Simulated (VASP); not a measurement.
## Te2Mo: single point with PBEsol+D4

The system is Te2Mo, a slab with vacuum.

```xyz
3
Lattice="3.4622 0.0000 0.0000 -1.7311 2.9984 0.0000 0.0000 0.0000 21.8200" Properties=species:S:1:pos:R:3 pbc="T T T"
Te    1.7311    0.9995    7.4487
Te    1.7311    0.9995   11.0704
Mo    0.0000    1.9989    9.2590
```

```
Program                : VASP 6.6.1
Task                   : single point
Functional             : PBEsol
Dispersion             : D4
Potentials or basis    : VASP PAW PBE potentials, release 64 (Te, Mo_sv)
Cutoff                 : 400 eV
k mesh                 : 12 × 12 × 1
Occupations            : gaussian, width 0.04 eV
Spin                   : no spin polarisation
Dipole correction      : yes
Further INCAR settings : ALGO = Normal; EDIFF = 1e-06; NBANDS = 20; NELMDL = -8
```

```json
{
 "Largest force": "0.028 eV/Å",
 "Band gap on the k mesh": "1.27 eV",
 "Dispersion energy per atom": "-0.229 eV"
}
```

Forces on the atoms (eV/Å):
```
Te   0.000  0.000 -0.028
Te   0.000  0.000  0.017
Mo   0.000  0.000  0.012
```

Levels at points of the mesh, in eV from the valence-band top:
```tsv
k point	band 10	band 11	band 12	band 13	band 14	band 15	band 16	band 17
(0.00, 0.00, 0.00)	-1.60	-0.79	-0.79	-0.65	3.38	3.38	3.68	3.68
(0.50, 0.00, 0.00)	-2.30	-1.75	-0.81	-0.12	1.61	1.88	3.40	3.88
```

Run time: 2.8 min on 1 thread of Intel Xeon 8259CL, on a shared host, peak memory 0.29 GiB.

Caveat: the PAW data sets were made with another functional, which shifts forces and pressure a little; spin-orbit coupling is left out, which moves the levels of the heavy elements.
